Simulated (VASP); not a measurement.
# Pt (P-1) in VASP: notebook, part 2 of 2

VASP 6.6.1.

**3. Single point, PBEsol**

File INCAR:

```
SYSTEM = Pt
PREC = Accurate
ENCUT = 500
EDIFF = 1E-6
ISMEAR = -1
SIGMA = 0.1
LREAL = .FALSE.
LASPH = .TRUE.
NELM = 120
ALGO = Normal
ISIF = 2
LWAVE = .FALSE.
LCHARG = .FALSE.
GGA = PS
NBANDS = 17
GGA_COMPAT = .FALSE.
```

File KPOINTS:

```
Automatic mesh
0
G
  8 8 4
  0 0 0
```

File POSCAR:

```
Pt
1.0
    2.8183600000     -0.0342900000      0.0423300000
   -1.4388800000      2.3484900000     -0.0162400000
    0.0734700000      0.0098800000      4.9593600000
Pt
2
Direct
    0.6969686676      0.3656346610      0.7491215760
    0.3326500000      0.6506400000      0.2484200000
```

Potentials or basis: VASP PAW PBE potentials, release 64 (Pt).

The run is started by

```console
cat potpaw_PBE.64/Pt/POTCAR > POTCAR
mpirun -np 1 vasp_std > vasp.out
```

OUTCAR:

```text
SYSTEM = Pt
   PREC = Accurate
   ENCUT = 500
   EDIFF = 1E-6
   ISMEAR = -1
   LREAL = .FALSE.
   LASPH = .TRUE.
   NELM = 120
   ISIF = 2
   GGA = PS

 ion  position               nearest neighbor table
   1  0.697  0.366  0.749-   2 2.88   2 2.91   2 2.95   2 2.98   2 2.98   2 3.00
   2  0.333  0.651  0.248-   1 2.88   1 2.91   1 2.95   1 2.98   1 2.98   1 3.00

  LATTYP: Found a triclinic cell.
 ALAT       =     2.8188864331
 B/A-ratio  =     0.9770799882
 C/A-ratio  =     1.7595295645
 COS(alpha) =     0.0119355597
 COS(beta)  =     0.0298006501
 COS(gamma) =     0.5327796720

  Lattice vectors:

 A1 = (  -2.8183600000,   0.0342900000,  -0.0423300000)
 A2 = (  -1.4388800000,   2.3484900000,  -0.0162400000)
 A3 = (  -0.0734700000,  -0.0098800000,  -4.9593600000)

Analysis of symmetry for initial positions (statically):
=====================================================================
 Subroutine PRICEL returns:
 Original cell was already a primitive cell.

 Routine SETGRP: Setting up the symmetry group for a
 triclinic supercell.

 Subroutine GETGRP returns: Found  2 space group operations
 (whereof  1 operations were pure point group operations)
 out of a pool of  2 trial point group operations.

The static configuration has the point symmetry C_1 .
 The point group associated with its full space group is S_2 .

Analysis of symmetry for dynamics (positions and initial velocities):
=====================================================================
 Subroutine PRICEL returns:
 Original cell was already a primitive cell.

 Routine SETGRP: Setting up the symmetry group for a
 triclinic supercell.

 Subroutine GETGRP returns: Found  2 space group operations
 (whereof  1 operations were pure point group operations)
 out of a pool of  2 trial point group operations.

The dynamic configuration has the point symmetry C_1 .
 The point group associated with its full space group is S_2 .

 Subroutine INISYM returns: Found  2 space group operations
 (whereof  1 operations are pure point group operations),
 and found     1 'primitive' translations

----------------------------------------------------------------------------------------

                                     Primitive cell

  volume of cell :      32.5734

  direct lattice vectors                    reciprocal lattice vectors
     2.818360000 -0.034290000  0.042330000     0.357567322  0.219035787 -0.005733511
    -1.438880000  2.348490000 -0.016240000     0.005233562  0.429005586 -0.000932194
     0.073470000  0.009880000  4.959360000    -0.003034833 -0.000464724  0.201684806

  length of vectors
     2.818886433  2.754277523  4.959914018     0.419361346  0.429038520  0.201708173

  position of ions in fractional coordinates (direct lattice)
     0.696968668  0.365634661  0.749121576
     0.332650000  0.650640000  0.248420000

  ion indices of the primitive-cell ions
   primitive index   ion index
                 1           1
                 2           2

----------------------------------------------------------------------------------------

 KPOINTS: Automatic mesh

Automatic generation of k-mesh.
 Grid dimensions read from file:
 generate k-points for:    8    8    4

 Generating k-lattice:

  Cartesian coordinates                     Fractional coordinates (reciprocal lattice)
     0.044695915  0.027379473 -0.000716689     0.125000000  0.000000000 -0.000000000
     0.000654195  0.053625698 -0.000116524    -0.000000000  0.125000000 -0.000000000
    -0.000758708 -0.000116181  0.050421202     0.000000000  0.000000000  0.250000000

  Length of vectors
     0.052420168  0.053629815  0.050427043

  Shift w.r.t. Gamma in fractional coordinates (k-lattice)
     0.000000000  0.000000000  0.000000000

 Subroutine IBZKPT returns following result:
 ===========================================

 Found    132 irreducible k-points:

 Following reciprocal coordinates:
            Coordinates               Weight
  0.000000  0.000000  0.000000      1.000000
  0.125000 -0.000000 -0.000000      2.000000
  0.250000 -0.000000 -0.000000      2.000000
  0.375000  0.000000 -0.000000      2.000000
  0.500000 -0.000000 -0.000000      1.000000
 -0.000000  0.125000 -0.000000      2.000000
[... 16 lines left out ...]
  0.125000  0.375000 -0.000000      2.000000
  0.250000  0.375000 -0.000000      2.000000
 [... further k-points ...]
   k-points           NKPTS =    132   k-points in BZ     NKDIM =    132   number of bands    NBANDS=     17
   number of dos      NEDOS =    301   number of ions     NIONS =      2
   total plane-waves  NPLWV =  17280
   dimension x,y,z NGX =    24 NGY =   20 NGZ =   36
   dimension x,y,z NGXF=    48 NGYF=   40 NGZF=   72
   ions per type =               2
   NGX,Y,Z   is equivalent  to a cutoff of  14.15, 12.07, 12.07 a.u.
   NGXF,Y,Z  is equivalent  to a cutoff of  28.31, 24.14, 24.13 a.u.
 SYSTEM =  Pt
   PREC   = accura    normal or accurate (medium, high low for compatibility)
   ISTART =      0    job   : 0-new  1-cont  2-samecut
   ICHARG =      2    charge: 1-file 2-atom 10-const
   ISPIN  =      1    spin polarized calculation?
   LNONCOLLINEAR =      F non collinear calculations
   LSORBIT =      F    spin-orbit coupling
   LASPH  =      T    aspherical Exc in radial PAW
   ENCUT  =  500.0 eV  36.75 Ry    6.06 a.u.   5.14  5.02  9.04*2*pi/ulx,y,z
   NELM   =    120;   NELMIN=  2; NELMDL= -5     # of ELM steps
   EDIFF  = 0.1E-05   stopping-criterion for ELM
   LREAL  =      F    real-space projection
   EDIFFG = 0.1E-04   stopping-criterion for IOM
   NSW    =      0    number of steps for IOM
   IBRION =     -1    ionic relax: 0-MD 1-quasi-New 2-CG
   NFREE  =      0    steps in history (QN), initial steepest desc. (CG)
   ISIF   =      2    stress and relaxation
   ISYM   =      2    0-nonsym 1-usesym 2-fastsym
   POTIM  = 0.5000    time-step for ionic-motion
   TEBEG  =    0.0;   TEEND  =   0.0 temperature during run
   PSTRESS=    0.0 pullay stress
   NELECT =      20.0000    total number of electrons
   NUPDOWN=      -1.0000    fix difference up-down
   EMIN   =  10.00;   EMAX   =-10.00  energy-range for DOS
   EFERMI =   0.00;   METHOD = LEGACY
   ISMEAR =    -1;   SIGMA  =   0.10  broadening in eV -4-tet -1-fermi 0-gaus
   EFERMI_NEDOS =   21; number of points for ismear=-14 and -15
   IALGO  =     38    algorithm
   IMIX   =      4    mixing-type and parameters
     AMIX     =   0.40;   BMIX     =  1.00
     AMIX_MAG =   1.60;   BMIX_MAG =  1.00
  volume/ion in A,a.u.               =      16.29       109.91
  Fermi-wavevector in a.u.,A,eV,Ry     =   1.391438  2.629437 26.342252  1.936101
  Thomas-Fermi vector in A             =   2.515277
   LORBIT       =      0    0 simple, 1 ext, 2 COOP (PROOUT), +10 PAW based schemes
   GGA     = PS    functional components
   LHFCALC =     F    Hartree Fock is set to
   AEXX    =    0.0000 exact exchange contribution
   IVDW    =     0    specifies the selected vdW correction
   LEPSILON=     F    determine dielectric tensor
   LRPA    =     F    only Hartree local field effects (RPA)
 non-spin polarized calculation
  energy-cutoff  :      500.00
  volume of cell :       32.57
 maximum number of plane-waves:       843
 NGX is ok and might be reduce to    24

 number of electron      20.0000000 magnetization

 Free energy of the ion-electron system (eV)
  ---------------------------------------------------
  ext. energy  EPLUGINS =         0.00000000
  ---------------------------------------------------
  free energy    TOTEN  =       -13.63429575 eV

  energy without entropy =      -13.51343868  energy(sigma->0) =      -13.57386722

 E-fermi :   9.6190     XC(G=0): -13.1637

 val. band max:        9.6189163362   @ k =  -0.2500   0.2500   0.0000
 cond. band min:       9.6262390091   @ k =  -0.3750   0.3750   0.0000
 fundamental gap:      0.0073226729
 Fermi energy:         9.6189947313

 k-point     1 :       0.0000    0.0000    0.0000
  band No.  band energies     occupation
      1       0.2089      2.00000
      2       2.6996      2.00000
      3       5.6061      2.00000
      4       5.8903      2.00000
      5       6.2806      2.00000
      6       6.8583      2.00000
[... 9 lines left out ...]
     16      26.8457      0.00000
     17      30.0032      0.00000
[... 441 lines left out ...]
 k-point    24 :       0.2500    0.3750   -0.0000
  band No.  band energies     occupation
      1       4.4934      2.00000
      2       4.7161      2.00000
      3       4.7623      2.00000
      4       6.0185      2.00000
      5       6.2152      2.00000
      6       6.5527      2.00000
[... 9 lines left out ...]
     16      21.4376      0.00000
     17      22.9300      0.00000

 [... further k-points ...]
[... 5 lines left out ...]
  --------------------------------------------------------------------------------------
  -------------------------------------------------------------------------------------
  Total       -3.4788926     -1.3366557     -4.1077998      0.6844116     -0.0002357     -0.0104790
  in kB     -171.1153970    -65.7457419   -202.0492953     33.6639756     -0.0115921     -0.5154260
  external PRESSURE =    -146.3034781 kB  Pullay stress =       0.0000000 kB

 VOLUME and BASIS-vectors are now :
 -----------------------------------------------------------------------------
  energy-cutoff  :      500.00
  volume of cell :       32.57
      direct lattice vectors                 reciprocal lattice vectors
     2.818360000 -0.034290000  0.042330000     0.357567322  0.219035787 -0.005733511
    -1.438880000  2.348490000 -0.016240000     0.005233562  0.429005586 -0.000932194
     0.073470000  0.009880000  4.959360000    -0.003034833 -0.000464724  0.201684806

 POSITION                                       TOTAL-FORCE (eV/Angst)
 -----------------------------------------------------------------------------------
      1.49324      0.84219      3.73873        -0.002284      0.006324     -0.002713
      0.01959      1.51907      1.23552         0.002284     -0.006324      0.002713
 -----------------------------------------------------------------------------------
    total drift:                               -0.000002      0.000002      0.000009

  FREE ENERGIE OF THE ION-ELECTRON SYSTEM (eV)
  ---------------------------------------------------
  free  energy   TOTEN  =       -13.6342957535 eV

  energy  without entropy=      -13.5134386835  energy(sigma->0) =      -13.57386722
```

OSZICAR:

```text
N       E                     dE             d eps       ncg     rms          rms(c)
DAV:   1     0.956046157955E+02    0.95605E+02   -0.10064E+04  4488   0.109E+03
DAV:   2    -0.127599610470E+02   -0.10836E+03   -0.10284E+03  4829   0.237E+02
DAV:   3    -0.145484425054E+02   -0.17885E+01   -0.17613E+01  5423   0.300E+01
DAV:   4    -0.145579201105E+02   -0.94776E-02   -0.94756E-02  5346   0.229E+00
DAV:   5    -0.145580152364E+02   -0.95126E-04   -0.95125E-04  5596   0.242E-01    0.154E+01
DAV:   6    -0.137088985535E+02    0.84912E+00   -0.14820E+00  4762   0.104E+01    0.790E+00
DAV:   7    -0.136416989273E+02    0.67200E-01   -0.18009E-01  5567   0.360E+00    0.309E+00
DAV:   8    -0.136346508921E+02    0.70480E-02   -0.16504E-02  4880   0.103E+00    0.766E-01
DAV:   9    -0.136342857760E+02    0.36512E-03   -0.27114E-04  5177   0.139E-01    0.382E-02
DAV:  10    -0.136342945300E+02   -0.87541E-05   -0.48870E-06  5685   0.152E-02    0.605E-03
DAV:  11    -0.136342956560E+02   -0.11259E-05   -0.40130E-07  2803   0.496E-03    0.189E-03
DAV:  12    -0.136342957535E+02   -0.97498E-07   -0.43735E-08  2421   0.179E-03
   1 F= -.13634296E+02 E0= -.13573867E+02  d E =-.120857E+00
```

stdout:

```text
POSCAR found type information on POSCAR Pt
 POSCAR found :  1 types and       2 ions
 scaLAPACK will be used
 -----------------------------------------------------------------------------
|                                                                             |
|                                                                             |
|     You enforced a specific xc type in the INCAR file but a different       |
|     I HOPE YOU KNOW WHAT YOU ARE DOING!                                     |
|                                                                             |
 -----------------------------------------------------------------------------

 LDA part: xc-table for (Slater+PW92), standard interpolation
 POSCAR, INCAR and KPOINTS ok, starting setup
 FFT: planning ... GRIDC
 FFT: planning ... GRID_SOFT
 FFT: planning ... GRID
 WAVECAR not read
 entering main loop
```

Wall time 31 s (1 thread of Intel Xeon (Emerald Rapids), shared host); peak memory 0.19 GiB.

What came out:

| Property | Result |
| --- | --- |
| Free energy | -13.6343 eV |
| Pressure | -14.6 GPa |
| Largest force | 0.007 eV/Å |
| Band gap on the k mesh | zero (bands 10 and 11 overlap by 1.29 eV) |

Forces on the atoms (eV/Å):
```
Pt  -0.002  0.006 -0.003
Pt   0.002 -0.006  0.003
```

Levels at points of the mesh, in eV from the Fermi level:
| k point | band 8 | band 9 | band 10 | band 11 | band 12 | band 13 |
| --- | --- | --- | --- | --- | --- | --- |
| (0.00, 0.00, 0.00) | -1.69 | -1.18 | -0.85 | -0.26 | -0.04 | 4.05 |
| (0.50, 0.00, 0.00) | -0.10 | 0.38 | 0.55 | 2.49 | 3.66 | 7.21 |
| (0.00, 0.50, 0.00) | -0.17 | 0.61 | 0.68 | 2.19 | 4.29 | 7.14 |
| (0.50, 0.50, 0.00) | 0.00 | 0.36 | 0.52 | 2.21 | 3.42 | 6.72 |
| (0.00, 0.00, 0.50) | -2.78 | -0.87 | -0.80 | -0.50 | -0.49 | 10.88 |
| (0.50, 0.00, 0.50) | -0.53 | 0.47 | 0.52 | 1.45 | 1.65 | 6.37 |
| (0.00, 0.50, 0.50) | -1.02 | 0.65 | 0.66 | 2.24 | 2.27 | 6.60 |
| (0.50, 0.50, 0.50) | -0.70 | 0.44 | 0.48 | 1.36 | 1.48 | 5.89 |

Caveat: the stress differs along the axes, from -20 to -7 GPa; the PAW data sets were made with another functional, which shifts forces and pressure a little; spin-orbit coupling is left out, which moves the levels of the heavy elements.
